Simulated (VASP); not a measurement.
SnTe:

```
CELL_PARAMETERS angstrom
0.00000 3.61115 3.61115
3.61115 0.00000 3.61115
3.61115 3.61115 0.00000
ATOMIC_POSITIONS crystal
Sn 0.00000 0.00000 0.00000
Te 0.75000 0.75000 0.75000
```

Base run:

| Property | Result |
| --- | --- |
| Program | VASP 6.6.1 |
| Functional | PBEsol |
| Potentials or basis | VASP PAW PBE potentials, release 64 (Sn_d, Te) |
| Cutoff | 500 eV |
| k mesh | 5 × 5 × 5, shifted |
| Occupations | fermi-dirac, width 0.05 eV |
| Spin | no spin polarisation |

Its results: band gap on the k mesh 0.38 eV (least direct gap 0.85 eV); pressure -1.4 GPa.

Question: The run is repeated on the same cell with these changes: functional from PBEsol to LDA; potentials or basis from VASP PAW PBE potentials, release 64 (Sn_d, Te) to VASP PAW LDA potentials, release 64 (Sn_d, Te). What comes out?

Answer: Band gap on the k mesh 0.35 eV (least direct gap 0.81 eV); pressure -2.2 GPa.

Caveats: semilocal functionals underestimate gaps, and a narrow one can read as zero; spin-orbit coupling is left out, which moves the levels of the heavy elements; a shifted mesh leaves out Γ, where band edges can lie; the PAW data sets were made with another functional, which shifts forces and pressure a little (at least some runs).

A k mesh can miss the band edges.

Wall times with 2 atoms in the input: LDA single point, 2.7 min; PBEsol single point, 2.7 min. They ran on one MPI rank of Intel Xeon 8259CL. Launch command: `mpirun -np 1 vasp_std > vasp.out`. This isn't a like-for-like benchmark. The hosts were shared, so the times are rough.
